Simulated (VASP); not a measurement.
Crystal: Mg.

```
Mg
1.0
    -1.78775    1.78775    1.78775
     1.78775   -1.78775    1.78775
     1.78775    1.78775   -1.78775
Mg
1
Direct
  0.00000 0.00000 0.00000
```

This isn't the form of Mg at room conditions, which is hcp.

Base run:

| Item | Value |
| --- | --- |
| Program | VASP 6.6.1 |
| Functional | r2SCAN |
| Potentials or basis | VASP PAW PBE potentials, release 64 (Mg) |
| Cutoff | 660 eV |
| k mesh | 18 × 18 × 18 |
| Occupations | gaussian, width 0.05 eV |
| Spin | no spin polarisation |

Its results: band gap on the k mesh zero (bands 1 and 2 overlap by 5.00 eV); pressure -0.8 GPa.

Task: The run is repeated on the same cell with these changes: functional from r2SCAN to PBE; cutoff from 660 eV to 600 eV; k mesh from 18 × 18 × 18 to 8 × 8 × 8. What comes out?

Result: Band gap on the k mesh zero (bands 1 and 2 overlap by 4.78 eV); pressure -0.1 GPa.

Several settings changed at once.

Caveats: the PAW data sets were made with another functional, which shifts forces and pressure a little (at least some runs).

Wall-clock times: PBE single point, 5.5 s; r2SCAN single point, 1.8 min. They ran on one MPI rank of Intel Xeon Platinum 8259CL (Skylake/Cascade Lake). Launch command: `mpirun -np 1 vasp_std > vasp.out`. This isn't a like-for-like benchmark. The hosts were shared with other jobs, which can slow a run.
